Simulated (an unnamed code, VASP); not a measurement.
## One calculation of SrMg, two programs

File INCAR:

```
ALGO = Normal
EDIFF = 1E-6
ENCUT = 520
GGA = CA
ISIF = 2
ISMEAR = -1
LASPH = True
LCHARG = True
LELF = True
LREAL = False
LVHAR = True
LWAVE = False
NBANDS = 13
NELM = 60
PREC = Accurate
SIGMA = 0.05
```

KPOINTS

```
k-points
0
Gamma
  9 9 9
```

Contents of POSCAR:

```
SrMg
1.0
    3.9000000000      0.0000000000      0.0000000000
    0.0000000000      3.9000000000      0.0000000000
    0.0000000000      0.0000000000      3.9000000000
Sr Mg
1 1
Direct
    0.5000000000      0.5000000000      0.5000000000
    0.0000000000      0.0000000000      0.0000000000
```

Input for the unnamed code:

```yaml
crystal:
  lattice:
    - [3.9, 0.0, 0.0]
    - [0.0, 3.9, 0.0]
    - [0.0, 0.0, 3.9]
  atoms:
    - { symbol: Sr, position: [0.5, 0.5, 0.5] }
    - { symbol: Mg, position: [0.0, 0.0, 0.0] }
kpoints:
  mp_grid: { grid: [9, 9, 9] }
  band_path:
    path:
      - [0.0, 0.0, 0.0]
      - [0.0, 0.5, 0.0]
      - [0.5, 0.5, 0.0]
      - [0.0, 0.0, 0.0]
      - [0.5, 0.5, 0.5]
      - [0.0, 0.5, 0.0]
      - [0.5, 0.5, 0.5]
      - [0.5, 0.5, 0.0]
    npoints: 14
scf:
  occupations: { method: fermi_dirac, width: 0.05 }
hamiltonian:
  xc: lda
  pseudopotentials: { kind: all_electron, lapw: { basis_error: 0.001 } }
output:
  forces: true
  stress: true
  eigenvalues: true
  populations: true
```

Alike in both runs: task single point; functional LDA; k mesh 9 × 9 × 9; occupations fermi-dirac, width 0.05 eV; no spin polarisation.

|  | VASP | unnamed code |
| --- | --- | --- |
| version | VASP 6.6.1 | unnamed code |
| potentials or method | VASP PAW LDA potentials, release 64 (Sr_sv, Mg), cutoff 520 eV | all-electron LAPW, scalar-relativistic |

The unnamed code gave:

```
pressure (GPa) : 3.4
```

Problem. What did VASP give for the same quantities?

Solution. Pressure (GPa): 3.3.

LDA's correlation is that of Perdew and Zunger in VASP and of Perdew and Wang (1992) in the unnamed code. The unnamed code ran all-electron here, and VASP with PAW potentials.

Time and hardware:

|  | unnamed code | VASP |
| --- | --- | --- |
| wall time | 6.1 s | not given |
| run on | 1 thread | 1 core |
| processor | Arm Neoverse V2 | Intel Xeon 8259CL |
| launch command | `dft run input.yaml --threads 1 --pin off --max-ram 2048MiB --backend cpu --events-out ev --progress --plain --runs-dir out` | `mpirun -np 1 vasp_std > vasp.out` |

Each time is that of a single run on a host shared with other jobs, which can slow it. A run may also have computed things that aren't shown. The unnamed code was a development build.
